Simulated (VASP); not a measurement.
# NaCl (Fm-3m) in VASP: relaxation of cell and atoms with r2SCAN

Aim: the relaxation of cell and atoms of NaCl with r2SCAN.

All numbers are computed with VASP 6.6.1; they aren't measurements. Logs are shortened: lines on timing, memory, paths and dates and some standing lists are left out, and cuts for length are marked.

## Step 1: The cell of the first run

It takes space group Fm-3m (No. 225, cubic). Conventional cell: a = 5.620 Å, b = 5.620 Å, c = 5.620 Å, α = 90.00°, β = 90.00°, γ = 90.00°. Na (site symmetry m-3m) has 6 Cl at 2.81 Å within 3.7 Å. Cl (site symmetry m-3m) has 6 Na at 2.81 Å within 3.7 Å.

## Step 2: Relaxation of cell and atoms, r2SCAN

The input, POSCAR:

```
NaCl
1.0
    0.0000000000      2.8100000000      2.8100000000
    2.8100000000      0.0000000000      2.8100000000
    2.8100000000      2.8100000000      0.0000000000
Na Cl
1 1
Direct
    0.0000000000      0.0000000000      0.0000000000
    0.5000000000      0.5000000000      0.5000000000
```

The input, INCAR.step1:

```
  ALGO = Normal
  EDIFF = 1E-5
  EDIFFG = -0.005
  ENCUT = 550
  GGA = PE
  GGA_COMPAT = F
  IBRION = 2
  ISIF = 3
  ISMEAR = 0
  LASPH = T
  LCHARG = F
  LREAL = F
  LWAVE = T
  NELM = 120
  NELMIN = 4
  NSW = 100
  PREC = Accurate
  SIGMA = 0.01
```

The input, INCAR.step2:

```
  ALGO = Normal
  EDIFF = 1E-7
  EDIFFG = -0.01
  ENCUT = 550
  GGA_COMPAT = F
  IBRION = 2
  ISIF = 3
  ISMEAR = 0
  ISTART = 1
  LASPH = T
  LCHARG = F
  LMIXTAU = T
  LREAL = F
  LWAVE = F
  METAGGA = R2SCAN
  NELM = 120
  NELMIN = 4
  NSW = 80
  PREC = Accurate
  SIGMA = 0.01
```

The input, KPOINTS:

```
k-points
0
Gamma
  8 8 8
```

Potentials or basis: VASP PAW PBE potentials, release 64 (Na_pv, Cl).

Started as:

```
$ cat potpaw_PBE.64/Na_pv/POTCAR potpaw_PBE.64/Cl/POTCAR > POTCAR
$ cp INCAR.step1 INCAR
$ mpirun -np 1 vasp_std > vasp.out
$ cp INCAR.step2 INCAR
$ mpirun -np 1 vasp_std > vasp.out
```

OUTCAR:

```text
EDIFF = 1E-7
   EDIFFG = -0.01
   ENCUT = 550
   IBRION = 2
   ISIF = 3
   ISMEAR = 0
   ISTART = 1
   LASPH = T
   LREAL = F
   METAGGA = R2SCAN
   NELM = 120
   NELMIN = 4
   NSW = 80
   PREC = Accurate

 ion  position               nearest neighbor table
   1  0.000  0.000  0.000-
   2  0.500  0.500  0.500-

  LATTYP: Found a face centered cubic cell.
 ALAT       =     5.6200000000

  Lattice vectors:

 A1 = (   0.0000000000,   2.8100000000,   2.8100000000)
 A2 = (   2.8100000000,   0.0000000000,   2.8100000000)
 A3 = (   2.8100000000,   2.8100000000,   0.0000000000)

Analysis of symmetry for initial positions (statically):
=====================================================================
 Subroutine PRICEL returns:
 Original cell was already a primitive cell.

 Routine SETGRP: Setting up the symmetry group for a
 face centered cubic supercell.

 Subroutine GETGRP returns: Found 48 space group operations
 (whereof 48 operations were pure point group operations)
 out of a pool of 48 trial point group operations.

The static configuration has the point symmetry O_h .

Analysis of symmetry for dynamics (positions and initial velocities):
=====================================================================
 Subroutine PRICEL returns:
 Original cell was already a primitive cell.

 Routine SETGRP: Setting up the symmetry group for a
 face centered cubic supercell.

 Subroutine GETGRP returns: Found 48 space group operations
 (whereof 48 operations were pure point group operations)
 out of a pool of 48 trial point group operations.

The dynamic configuration has the point symmetry O_h .

 Subroutine INISYM returns: Found 48 space group operations
 (whereof 48 operations are pure point group operations),
 and found     1 'primitive' translations

----------------------------------------------------------------------------------------

                                     Primitive cell

  volume of cell :      44.3761

  direct lattice vectors                    reciprocal lattice vectors
     0.000000000  2.810000000  2.810000000    -0.177935943  0.177935943  0.177935943
     2.810000000  0.000000000  2.810000000     0.177935943 -0.177935943  0.177935943
     2.810000000  2.810000000  0.000000000     0.177935943  0.177935943 -0.177935943

  length of vectors
     3.973940110  3.973940110  3.973940110     0.308194094  0.308194094  0.308194094

  position of ions in fractional coordinates (direct lattice)
[... 99 lines left out ...]
     AMIX_MAG =   1.60;   BMIX_MAG =  1.00
  volume/ion in A,a.u.               =      22.19       149.73
  Fermi-wavevector in a.u.,A,eV,Ry     =   1.114469  2.106040 16.898985  1.242040
  Thomas-Fermi vector in A             =   2.251064
   LORBIT       =      0    0 simple, 1 ext, 2 COOP (PROOUT), +10 PAW based schemes
   METAGGA = R2SCAN    functional components
   LHFCALC =     F    Hartree Fock is set to
   AEXX    =    0.0000 exact exchange contribution
   IVDW    =     0    specifies the selected vdW correction
   LEPSILON=     F    determine dielectric tensor
   LRPA    =     F    only Hartree local field effects (RPA)
 conjugate gradient relaxation of ions
 non-spin polarized calculation
 Gauss-broadening in eV      SIGMA  =   0.01
  energy-cutoff  :      550.00
  volume of cell :       44.38
 maximum number of plane-waves:      1316
   NGX = 15   NGY = 15   NGZ = 15

--------------------------------------- Ionic step        1  -------------------------------------------

 number of electron      14.0000000 magnetization

 Free energy of the ion-electron system (eV)
  ---------------------------------------------------
  ext. energy  EPLUGINS =         0.00000000
  ---------------------------------------------------
  free energy    TOTEN  =       -13.79061829 eV

  energy without entropy =      -13.79061829  energy(sigma->0) =      -13.79061829

------------------------ aborting loop because EDIFF is reached ----------------------------------------

  FORCE on cell =-STRESS in cart. coord.  units (eV):
  Direction    XX          YY          ZZ          XY          YZ          ZX
  --------------------------------------------------------------------------------------
  -------------------------------------------------------------------------------------
  Total       -0.1040066     -0.1040066     -0.1040066     -0.0000000      0.0000000      0.0000000
  in kB       -3.7551073     -3.7551073     -3.7551073     -0.0000000      0.0000000      0.0000000
  external PRESSURE =      -3.7551073 kB  Pullay stress =       0.0000000 kB
[... 95 lines left out ...]
--------------------------------------- Ionic step        4  -------------------------------------------

 number of electron      14.0000006 magnetization

 Free energy of the ion-electron system (eV)
  ---------------------------------------------------
  ext. energy  EPLUGINS =         0.00000000
  ---------------------------------------------------
  free energy    TOTEN  =       -13.79143974 eV

  energy without entropy =      -13.79143974  energy(sigma->0) =      -13.79143974

 E-fermi :  -0.9048     XC(G=0):  -8.7597

 val. band max:       -1.0208944645   @ k =   0.0000   0.0000   0.0000
 cond. band min:       5.0037705555   @ k =   0.0000   0.0000   0.0000
 fundamental gap:      6.0246650200
 Fermi energy:        -0.9047833308

 k-point     1 :       0.0000    0.0000    0.0000
  band No.  band energies     occupation
      1     -22.4953      2.00000
      2     -22.4953      2.00000
      3     -22.4953      2.00000
      4     -14.3001      2.00000
      5      -1.0209      2.00000
      6      -1.0209      2.00000
      7      -1.0209      2.00000
      8       5.0038      0.00000
      9      10.7626      0.00000
     10      10.7626      0.00000
     11      10.7626      0.00000
[... 309 lines left out ...]
 k-point    24 :      -0.3750    0.2500    0.1250
  band No.  band energies     occupation
      1     -22.5207      2.00000
      2     -22.5037      2.00000
      3     -22.4997      2.00000
      4     -13.8988      2.00000
      5      -2.7396      2.00000
      6      -1.8302      2.00000
      7      -1.4650      2.00000
      8       8.0622      0.00000
      9       9.5379      0.00000
     10      10.1151      0.00000
     11      11.6599      0.00000

 [... further k-points ...]

------------------------ aborting loop because EDIFF is reached ----------------------------------------

  FORCE on cell =-STRESS in cart. coord.  units (eV):
  Direction    XX          YY          ZZ          XY          YZ          ZX
  --------------------------------------------------------------------------------------
  -------------------------------------------------------------------------------------
  Total        0.0101684      0.0101684      0.0101684     -0.0000000     -0.0000000     -0.0000000
  in kB        0.3722768      0.3722768      0.3722768     -0.0000000     -0.0000000     -0.0000000
  external PRESSURE =       0.3722768 kB  Pullay stress =       0.0000000 kB
[... 17 lines left out ...]
  FREE ENERGIE OF THE ION-ELECTRON SYSTEM (eV)
  ---------------------------------------------------
  free  energy   TOTEN  =       -13.7914397365 eV

  energy  without entropy=      -13.7914397365  energy(sigma->0) =      -13.79143974

 reached required accuracy - stopping structural energy minimisation
```

OSZICAR.step1:

```text
N       E                     dE             d eps       ncg     rms          rms(c)
DAV:   1     0.101702683024E+03    0.10170E+03   -0.75331E+03   641   0.133E+03
DAV:   2     0.264095731062E+01   -0.99062E+02   -0.92079E+02   736   0.289E+02
DAV:   3    -0.674776325744E+01   -0.93887E+01   -0.93197E+01   758   0.873E+01
DAV:   4    -0.696369089073E+01   -0.21593E+00   -0.21562E+00   747   0.142E+01
[... 30 lines left out ...]
       N       E                     dE             d eps       ncg     rms          rms(c)
DAV:   1    -0.677805588023E+01   -0.44884E-03   -0.90404E-03   722   0.146E+00    0.131E-01
DAV:   2    -0.677772641211E+01    0.32947E-03   -0.56607E-04   719   0.257E-01    0.525E-02
DAV:   3    -0.677766691907E+01    0.59493E-04   -0.13258E-04   722   0.133E-01    0.249E-02
DAV:   4    -0.677765704893E+01    0.98701E-05   -0.28383E-06   319   0.241E-02
   5 F= -.67776570E+01 E0= -.67776570E+01  d E =-.556658E-02
```

Run time: 4.3 min. Hardware: 1 thread of Intel Xeon (Emerald Rapids), shared host; peak memory 0.18 GiB.

Results:

| Quantity | Value |
| --- | --- |
| Free energy | -13.7914 eV |
| Relaxed volume | 21.88 Å³/atom |
| Relaxed cell | a = 3.956 Å, b = 3.956 Å, c = 3.956 Å, α = 60.00°, β = 60.00°, γ = 60.00° |
| Space group after relaxing (to 0.1 Å) | Fm-3m (No. 225) |
| Energy gained by relaxing | 0.4 meV/atom |
| Ionic steps | 4 |
| Pressure after relaxing | 0.0 GPa |
| Band gap on the k mesh | 6.02 eV |

The path:
| step | energy change (eV) | largest force (eV/Å) | pressure (GPa) | volume (Å³) |
| --- | --- | --- | --- | --- |
| 1 | 0.0000 | 0.0000 | -0.38 | 44.38 |
| 2 | -0.0006 | 0.0000 | -0.16 | 44.04 |
| 3 | -0.0007 | 0.0000 | -0.09 | 43.95 |
| 4 | -0.0008 | 0.0000 | 0.04 | 43.76 |

Final structure:
```cif
data_structure
_symmetry_space_group_name_H-M 'P 1'
_symmetry_Int_Tables_number 1
_cell_length_a 3.9555
_cell_length_b 3.9555
_cell_length_c 3.9555
_cell_angle_alpha 60.000
_cell_angle_beta 60.000
_cell_angle_gamma 60.000
_cell_volume 43.76
loop_
_atom_site_label
_atom_site_type_symbol
_atom_site_fract_x
_atom_site_fract_y
_atom_site_fract_z
_atom_site_occupancy
Na1 Na 0.00000 0.00000 0.00000 1
Cl1 Cl 0.50000 0.50000 0.50000 1
```

Levels at points of the mesh, in eV from the valence-band top:
```csv
k point,band 4,band 5,band 6,band 7,band 8,band 9,band 10,band 11
"(0.00, 0.00, 0.00)",-13.28,0.00,0.00,0.00,6.02,11.78,11.78,11.78
"(0.50, 0.00, 0.00)",-12.91,-2.00,-0.29,-0.29,7.99,11.82,11.83,11.83
"(0.50, 0.50, 0.00)",-12.86,-1.75,-0.63,-0.63,8.51,8.59,12.40,16.15
```

Caveat: the PAW data sets were made with another functional, which shifts forces and pressure a little.
